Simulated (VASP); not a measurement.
Set up this calculation in VASP 6.6.1, as the native input.

| Item | Value |
| --- | --- |
| Task | single point |
| Functional | r2SCAN |
| Potentials or basis | VASP PAW PBE potentials, release 64 (Si) |
| Cutoff | 550 eV |
| k mesh | 9 × 9 × 4 |
| Occupations | gaussian, width 0.02 eV |
| Spin | no spin polarisation |
| Dipole correction | no |
| Further INCAR settings | ALGO = Normal; EDIFF = 1e-06; NBANDS = 16 |

Crystal: Si.

```xyz
4
Lattice="3.7746 0.0000 0.0000 -1.8873 3.2689 0.0000 0.0000 0.0000 6.3580" Properties=species:S:1:pos:R:3 pbc="T T T"
Si    0.0000    2.1792    0.0080
Si    1.8873    1.0896    3.1870
Si    0.0000    2.1792    2.3698
Si    1.8873    1.0896    5.5488
```

This cell differs from its parent crystal: strained cell.

These files were run (other wordings do the same):

POSCAR

```
Si
1.0
    3.7745639997      0.0000000000      0.0000000000
   -1.8872819998      3.2688683119      0.0000000000
    0.0000000000      0.0000000000      6.3579745014
Si
4
Direct
    0.3333333333      0.6666666667      0.0012645069
    0.6666666667      0.3333333333      0.5012645069
    0.3333333333      0.6666666667      0.3727354931
    0.6666666667      0.3333333333      0.8727354931
```

INCAR.step1

```
ALGO = Normal
EDIFF = 1E-5
ENCUT = 550
GGA = PE
GGA_COMPAT = F
ISMEAR = 0
LASPH = T
LCHARG = F
LREAL = F
LWAVE = T
NBANDS = 16
NELM = 120
PREC = Accurate
SIGMA = 0.02
```

INCAR.step2

```
ALGO = Normal
EDIFF = 1E-6
ENCUT = 550
GGA_COMPAT = F
ISIF = 2
ISMEAR = 0
ISTART = 1
LASPH = T
LCHARG = F
LMIXTAU = T
LREAL = F
LWAVE = F
METAGGA = R2SCAN
NBANDS = 16
NELM = 120
PREC = Accurate
SIGMA = 0.02
```

KPOINTS

```
k-points
0
Gamma
  9 9 4
```

Potentials or basis: VASP PAW PBE potentials, release 64 (Si).

Command:

```bash
$ cat potpaw_PBE.64/Si/POTCAR > POTCAR
$ cp INCAR.step1 INCAR
$ mpirun -np 1 vasp_std > vasp.out
$ cp INCAR.step2 INCAR
$ mpirun -np 1 vasp_std > vasp.out
```

It gave:

```json
{
  "Pressure": "2.6 GPa",
  "Largest force": "0.003 eV/Å",
  "Band gap on the k mesh": "0.65 eV (least direct gap 1.64 eV)"
}
```

Caveat: the cell differs from its parent crystal (strained cell); the PAW data sets were made with another functional, which shifts forces and pressure a little.

Run time: 4.7 min on 1 thread of Intel Xeon 8481C, on a shared host, peak memory 0.21 GiB.
